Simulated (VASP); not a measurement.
# BRu5 (F-43m) in VASP: single point with PBE

Aim: the single point of BRu5 with PBE.

Program: VASP 6.6.1. These are calculated values, not measurements. Logs are shortened: lines on timing, memory, paths and dates and some standing lists are left out, and cuts for length are marked.

### 1 The cell of the first run

Symmetry: F-43m, No. 216, cubic system. The conventional cell has a = 7.003 Å, b = 7.003 Å, c = 7.003 Å, α = 90.00°, β = 90.00°, γ = 90.00°. Within 3.8 Å of B (site symmetry -43m) lie 16 Ru at 2.90 to 3.03 Å. Ru (site symmetry 3m) has 9 Ru at 2.47 to 2.90 Å and 3 B at 2.90 Å within 3.3 Å. Within 3.8 Å of Ru (site symmetry -43m) lie 12 Ru at 2.90 Å and 4 B at 3.03 Å.

The cell was generated, and may not be a known phase.

### 2 Single point, PBE

Contents of INCAR:

```
SYSTEM = BRu5
PREC     = Accurate       ! precision mode
ENCUT    = 500            ! plane-wave cutoff, eV
EDIFF    = 1E-6           ! SCF threshold, eV
ISMEAR   = 0              ! smearing method
SIGMA    = 0.1            ! smearing width, eV
LREAL    = .False.        ! projectors in reciprocal space
LASPH    = .True.         ! aspherical terms in the spheres
NELM     = 120            ! most SCF steps
ALGO     = Normal         ! electronic algorithm
ISIF     = 2              ! what is computed and relaxed
LWAVE    = .False.        ! write WAVECAR
LCHARG   = .False.        ! write CHGCAR
GGA      = PE             ! functional
NBANDS   = 46             ! bands
GGA_COMPAT= .False.
```

Contents of KPOINTS:

```
regular mesh
0
Gamma
  4 4 4
  0 0 0
```

Contents of POSCAR:

```
BRu5
1.0
    0.0000000000      3.5017318583      3.5017318583
    3.5017318583      0.0000000000      3.5017318583
    3.5017318583      3.5017318583      0.0000000000
B Ru
1 5
Direct
    0.0000000000      0.0000000000      0.0000000000
    0.1238549078      0.6253816974      0.6253816974
    0.6253816974      0.6253816974      0.6253816974
    0.6253816974      0.1238549078      0.6253816974
    0.6253816974      0.6253816974      0.1238549078
    0.2500000000      0.2500000000      0.2500000000
```

Potentials or basis: VASP PAW PBE potentials, release 64 (B, Ru_pv).

On the command line:

```sh
cat potpaw_PBE.64/B/POTCAR potpaw_PBE.64/Ru_pv/POTCAR > POTCAR
mpirun -np 1 vasp_std > vasp.out
```

OUTCAR:

```text
SYSTEM = BRu5
   PREC = Accurate
   ENCUT = 500
   EDIFF = 1E-6
   ISMEAR = 0
   LREAL = .False.
   LASPH = .True.
   NELM = 120
   ISIF = 2
   GGA = PE

 ion  position               nearest neighbor table
   1  0.000  0.000  0.000-
   2  0.124  0.625  0.625-   3 2.47   4 2.47   5 2.47   3 2.48   5 2.48   4 2.48   6 2.90   6 2.90
                             6 2.90
   3  0.625  0.625  0.625-   2 2.47   4 2.47   5 2.47   5 2.48   4 2.48   2 2.48   6 2.90   6 2.90
                             6 2.90
   4  0.625  0.124  0.625-   2 2.47   3 2.47   5 2.47   5 2.48   3 2.48   2 2.48   6 2.90   6 2.90
                             6 2.90
   5  0.625  0.625  0.124-   2 2.47   3 2.47   4 2.47   3 2.48   4 2.48   2 2.48   6 2.90   6 2.90
                             6 2.90
   6  0.250  0.250  0.250-   2 2.90   4 2.90   2 2.90   5 2.90   4 2.90   5 2.90   3 2.90   3 2.90
                             3 2.90   2 2.90   4 2.90   5 2.90

  LATTYP: Found a face centered cubic cell.
 ALAT       =     7.0034637166

  Lattice vectors:

 A1 = (   0.0000000000,   3.5017318583,   3.5017318583)
 A2 = (   3.5017318583,   0.0000000000,   3.5017318583)
 A3 = (   3.5017318583,   3.5017318583,   0.0000000000)

Analysis of symmetry for initial positions (statically):
=====================================================================
 Subroutine PRICEL returns:
 Original cell was already a primitive cell.

 Routine SETGRP: Setting up the symmetry group for a
 face centered cubic supercell.

 Subroutine GETGRP returns: Found 24 space group operations
 (whereof 24 operations were pure point group operations)
 out of a pool of 48 trial point group operations.

The static configuration has the point symmetry T_d .

Analysis of symmetry for dynamics (positions and initial velocities):
=====================================================================
 Subroutine PRICEL returns:
 Original cell was already a primitive cell.

 Routine SETGRP: Setting up the symmetry group for a
 face centered cubic supercell.

 Subroutine GETGRP returns: Found 24 space group operations
 (whereof 24 operations were pure point group operations)
 out of a pool of 48 trial point group operations.

The dynamic configuration has the point symmetry T_d .

 Subroutine INISYM returns: Found 24 space group operations
 (whereof 24 operations are pure point group operations),
 and found     1 'primitive' translations

----------------------------------------------------------------------------------------

[... 86 lines left out ...]
   NSW    =      0    number of steps for IOM
   IBRION =     -1    ionic relax: 0-MD 1-quasi-New 2-CG
   NFREE  =      0    steps in history (QN), initial steepest desc. (CG)
   ISIF   =      2    stress and relaxation
   ISYM   =      2    0-nonsym 1-usesym 2-fastsym
   POTIM  = 0.5000    time-step for ionic-motion
   TEBEG  =    0.0;   TEEND  =   0.0 temperature during run
   PSTRESS=    0.0 pullay stress
   NELECT =      73.0000    total number of electrons
   NUPDOWN=      -1.0000    fix difference up-down
   EMIN   =  10.00;   EMAX   =-10.00  energy-range for DOS
   EFERMI =   0.00;   METHOD = LEGACY
   ISMEAR =     0;   SIGMA  =   0.10  broadening in eV -4-tet -1-fermi 0-gaus
   EFERMI_NEDOS =   21; number of points for ismear=-14 and -15
   IALGO  =     38    algorithm
   IMIX   =      4    mixing-type and parameters
     AMIX     =   0.40;   BMIX     =  1.00
     AMIX_MAG =   1.60;   BMIX_MAG =  1.00
  volume/ion in A,a.u.               =      14.31        96.59
  Fermi-wavevector in a.u.,A,eV,Ry     =   1.550802  2.930590 32.721814  2.404986
  Thomas-Fermi vector in A             =   2.655413
   LORBIT       =      0    0 simple, 1 ext, 2 COOP (PROOUT), +10 PAW based schemes
   GGA     = PE    functional components
   LHFCALC =     F    Hartree Fock is set to
   AEXX    =    0.0000 exact exchange contribution
   IVDW    =     0    specifies the selected vdW correction
   LEPSILON=     F    determine dielectric tensor
   LRPA    =     F    only Hartree local field effects (RPA)
 non-spin polarized calculation
 Gauss-broadening in eV      SIGMA  =   0.10
  energy-cutoff  :      500.00
  volume of cell :       85.88
 maximum number of plane-waves:      2200
   NGX = 19   NGY = 19   NGZ = 19

 number of electron      72.9999978 magnetization

 Free energy of the ion-electron system (eV)
  ---------------------------------------------------
  ext. energy  EPLUGINS =         0.00000000
  ---------------------------------------------------
  free energy    TOTEN  =       -45.41176939 eV

  energy without entropy =      -45.35229760  energy(sigma->0) =      -45.38203349

 E-fermi :  10.5298     XC(G=0): -13.0342

 val. band max:       10.4643575836   @ k =   0.2500   0.0000   0.0000
 cond. band min:      10.5344101498   @ k =  -0.2500   0.2500   0.0000
 fundamental gap:      0.0700525661
 Fermi energy:        10.5298447758

 k-point     1 :       0.0000    0.0000    0.0000
  band No.  band energies     occupation
      1     -34.0115      2.00000
      2     -33.0372      2.00000
      3     -33.0372      2.00000
      4     -33.0372      2.00000
      5     -32.6916      2.00000
      6     -32.6916      2.00000
[... 381 lines left out ...]
     45      14.2092      0.00000
     46      14.9747      0.00000

------------------------ aborting loop because EDIFF is reached ----------------------------------------

  FORCE on cell =-STRESS in cart. coord.  units (eV):
  Direction    XX          YY          ZZ          XY          YZ          ZX
  --------------------------------------------------------------------------------------
  -------------------------------------------------------------------------------------
  Total        0.2306416      0.2306416      0.2306416      0.0000000      0.0000000      0.0000000
  in kB        4.3029829      4.3029829      4.3029829      0.0000000      0.0000000      0.0000000
  external PRESSURE =       4.3029829 kB  Pullay stress =       0.0000000 kB

 VOLUME and BASIS-vectors are now :
 -----------------------------------------------------------------------------
  energy-cutoff  :      500.00
  volume of cell :       85.88
      direct lattice vectors                 reciprocal lattice vectors
     0.000000000  3.501731858  3.501731858    -0.142786490  0.142786490  0.142786490
     3.501731858  0.000000000  3.501731858     0.142786490 -0.142786490  0.142786490
     3.501731858  3.501731858  0.000000000     0.142786490  0.142786490 -0.142786490

 POSITION                                       TOTAL-FORCE (eV/Angst)
 -----------------------------------------------------------------------------------
      0.00000      0.00000      0.00000         0.000000     -0.000000      0.000000
      4.37984      2.62363      2.62363        -0.018529      0.018529      0.018529
      4.37984      4.37984      4.37984        -0.018529     -0.018529     -0.018529
      2.62363      4.37984      2.62363         0.018529     -0.018529      0.018529
      2.62363      2.62363      4.37984         0.018529      0.018529     -0.018529
      1.75087      1.75087      1.75087         0.000000     -0.000000     -0.000000
 -----------------------------------------------------------------------------------
    total drift:                                0.000000      0.000000      0.000001

  FREE ENERGIE OF THE ION-ELECTRON SYSTEM (eV)
  ---------------------------------------------------
  free  energy   TOTEN  =       -45.4117693943 eV

  energy  without entropy=      -45.3522975953  energy(sigma->0) =      -45.38203349
```

OSZICAR:

```text
N       E                     dE             d eps       ncg     rms          rms(c)
DAV:   1     0.875383871252E+03    0.87538E+03   -0.43197E+04   736   0.166E+03
DAV:   2    -0.185695973809E+02   -0.89395E+03   -0.86996E+03   778   0.528E+02
DAV:   3    -0.473873408857E+02   -0.28818E+02   -0.27500E+02   864   0.982E+01
DAV:   4    -0.479161959508E+02   -0.52886E+00   -0.52572E+00   814   0.116E+01
DAV:   5    -0.479322793544E+02   -0.16083E-01   -0.16080E-01   954   0.183E+00    0.290E+01
DAV:   6    -0.495416447261E+02   -0.16094E+01   -0.35409E+01   790   0.255E+01    0.225E+01
DAV:   7    -0.464428219338E+02    0.30988E+01   -0.15627E+01   772   0.283E+01    0.134E+01
DAV:   8    -0.455945978917E+02    0.84822E+00   -0.78402E+00   880   0.940E+00    0.560E+00
DAV:   9    -0.454320805008E+02    0.16252E+00   -0.98198E-01   836   0.590E+00    0.255E+00
DAV:  10    -0.454289520224E+02    0.31285E-02   -0.25259E-01   822   0.283E+00    0.146E+00
DAV:  11    -0.454121793965E+02    0.16773E-01   -0.43227E-02   816   0.119E+00    0.291E-01
DAV:  12    -0.454120959768E+02    0.83420E-04   -0.97150E-04   802   0.199E-01    0.223E-01
DAV:  13    -0.454118116456E+02    0.28433E-03   -0.44442E-04   866   0.126E-01    0.750E-02
DAV:  14    -0.454117715665E+02    0.40079E-04   -0.14381E-04   826   0.613E-02    0.567E-03
DAV:  15    -0.454117699377E+02    0.16288E-05   -0.37625E-06   738   0.132E-02    0.290E-03
DAV:  16    -0.454117693943E+02    0.54341E-06   -0.33259E-07   386   0.374E-03
   1 F= -.45411769E+02 E0= -.45382033E+02  d E =-.594718E-01
```

stdout:

```text
POSCAR found type information on POSCAR B Ru
 POSCAR found :  2 types and       6 ions
 scaLAPACK will be used
 LDA part: xc-table for (Slater+PW92), standard interpolation
 POSCAR, INCAR and KPOINTS ok, starting setup
 FFT: planning ... GRIDC
 FFT: planning ... GRID_SOFT
 FFT: planning ... GRID
 WAVECAR not read
 entering main loop
```

Run time: 40 s. Hardware: 1 thread of Intel Xeon (Emerald Rapids), shared host; peak memory 0.2 GiB.

Results:

| Property | Result |
| --- | --- |
| Free energy | -45.4118 eV |
| Pressure | 0.4 GPa |
| Largest force | 0.032 eV/Å |
| Band gap on the k mesh | zero (an odd number of electrons rules out a gap without spin polarisation) |

Forces in eV/Å, atoms in the order of the input:
```
B    0.000  0.000  0.000
Ru  -0.019  0.019  0.019
Ru  -0.019 -0.019 -0.019
Ru   0.019 -0.019  0.019
Ru   0.019  0.019 -0.019
Ru   0.000  0.000  0.000
```

Levels at points of the mesh, in eV from the Fermi level:
```tsv
k point	band 33	band 34	band 35	band 36	band 37	band 38	band 39	band 40
(0.00, 0.00, 0.00)	-0.09	-0.09	0.13	0.13	0.13	0.51	0.51	2.02
(0.50, 0.00, 0.00)	-0.96	-0.87	-0.22	-0.22	-0.22	0.14	0.14	0.55
(0.50, 0.50, 0.00)	-2.01	-1.26	-0.74	-0.47	-0.47	-0.33	0.14	0.40
```

Caveat: the k points lie up to 0.39 Å⁻¹ apart, too coarse for converged energies and pressures of a metal.

The gap in the log of VASP goes by the Fermi energy; the results here count the filled bands.